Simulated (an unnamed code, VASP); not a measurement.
**ZrSn15S32 in VASP and in the unnamed code**

```
Zr Sn S
1.0
    10.43159    0.00000    0.00000
     0.00000   10.43159    0.00000
     0.00000    0.00000   10.43159
Zr Sn S
1 15 32
Direct
  0.62500 0.37500 0.37500
  0.12500 0.87500 0.37500
  0.12500 0.37500 0.87500
  0.62500 0.87500 0.87500
  0.37500 0.62500 0.37500
  0.87500 0.12500 0.37500
  0.87500 0.62500 0.87500
  0.37500 0.12500 0.87500
  0.37500 0.37500 0.62500
  0.87500 0.87500 0.62500
  0.87500 0.37500 0.12500
  0.37500 0.87500 0.12500
  0.62500 0.62500 0.62500
  0.12500 0.12500 0.62500
  0.12500 0.62500 0.12500
  0.62500 0.12500 0.12500
  0.37799 0.62201 0.62201
  0.87799 0.12201 0.62201
  0.87799 0.62201 0.12201
  0.37799 0.12201 0.12201
  0.62201 0.37799 0.62201
  0.12201 0.87799 0.62201
  0.12201 0.37799 0.12201
  0.62201 0.87799 0.12201
  0.62201 0.62201 0.37799
  0.12201 0.12201 0.37799
  0.12201 0.62201 0.87799
  0.62201 0.12201 0.87799
  0.37799 0.37799 0.37799
  0.87799 0.87799 0.37799
  0.87799 0.37799 0.87799
  0.37799 0.87799 0.87799
  0.87201 0.62799 0.62799
  0.37201 0.12799 0.62799
  0.37201 0.62799 0.12799
  0.87201 0.12799 0.12799
  0.62799 0.87201 0.62799
  0.12799 0.37201 0.62799
  0.12799 0.87201 0.12799
  0.62799 0.37201 0.12799
  0.62799 0.62799 0.87201
  0.12799 0.12799 0.87201
  0.12799 0.62799 0.37201
  0.62799 0.12799 0.37201
  0.87201 0.87201 0.87201
  0.37201 0.37201 0.87201
  0.37201 0.87201 0.37201
  0.87201 0.37201 0.37201
```

Alike in both runs: task electric field gradients; functional PBE; k mesh 2 × 2 × 2; occupations fermi-dirac, width 0.01 eV; no spin polarisation.

|  | VASP | unnamed code |
| --- | --- | --- |
| version | VASP 6.6.1 | unnamed code |
| potentials or method | VASP PAW PBE potentials, release 64 (Zr_sv, Sn_d, S) | plane-wave PAW, scalar-relativistic |
| plane-wave cutoff (eV) | 520 | 420 |
| valence electrons in the cell | 414 | 414 |

```tsv
	VASP	unnamed code	unnamed code less VASP
gap on the k mesh at the Fermi level (eV)	1.04	1.04	-0.003
pressure (GPa)	2.1	2.3	+0.17
rms of the force components (eV/Å)	0.116	0.120	+0.0038
size of Vzz on the site where it differs most (V/Å²)	22.0	23.9	+1.92
```

Atom by atom the forces differ by 0.004 eV/Å (rms over components). The functional is the same, so the differences come from potentials, cutoffs and numerics.

Time and hardware:

- unnamed code: 47 s of wall time on 4 threads of an Arm Neoverse V1, started by `dft run input.yaml --threads 4 --pin off --max-ram 8192MiB --backend cpu --events-out ev --progress --plain --runs-dir out`.

Each time is that of a single run on a shared host, so it is rough. A run may also have computed things that aren't shown. The unnamed code was a development build. These times show the scale of the cost.
